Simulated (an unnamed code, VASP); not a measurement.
One calculation of HfO2, two programs

```
Hf O
1.0
     0.00000    2.54883    2.54883
     2.54883    0.00000    2.54883
     2.54883    2.54883    0.00000
Hf O
1 2
Direct
  0.00000 0.00000 0.00000
  0.75000 0.75000 0.75000
  0.25000 0.25000 0.25000
```

Alike in both runs: task single point; functional PBE; k mesh 8 × 8 × 8; occupations gaussian, width 0.02 eV; non-collinear spin, spin-orbit coupling.

|  | VASP | unnamed code |
| --- | --- | --- |
| version | VASP 6.6.1 | unnamed code |
| potentials or method | VASP PAW PBE potentials, release 64 (Hf_pv, O) | plane waves, PAW |
| plane-wave cutoff (eV) | 520 | 420 |
| valence electrons in the cell | 22 | 38 |

|  | VASP | unnamed code | unnamed code less VASP |
| --- | --- | --- | --- |
| pressure (GPa) | -3.5 | -0.2 | +3.28 |

VASP's potentials hold 22 valence electrons a cell and the unnamed code's 38, so a difference there can come from the potentials and not from the codes.

Cost of the runs:

|  | VASP | unnamed code |
| --- | --- | --- |
| wall time | not given | 40 s |
| run on | 1 core | 1 thread |
| processor | Intel Xeon 8259CL | Arm Neoverse N1 |
| launch command | `mpirun -np 1 vasp_ncl > vasp.out` | `dft run input.yaml --threads 1 --pin off --max-ram 2560MiB --backend cpu --events-out ev --progress --plain --runs-dir out` |

Each time is that of a single run on a shared host, so it is rough. A time includes anything else that the run computed. The unnamed code was a development build. These times show the scale of the cost.
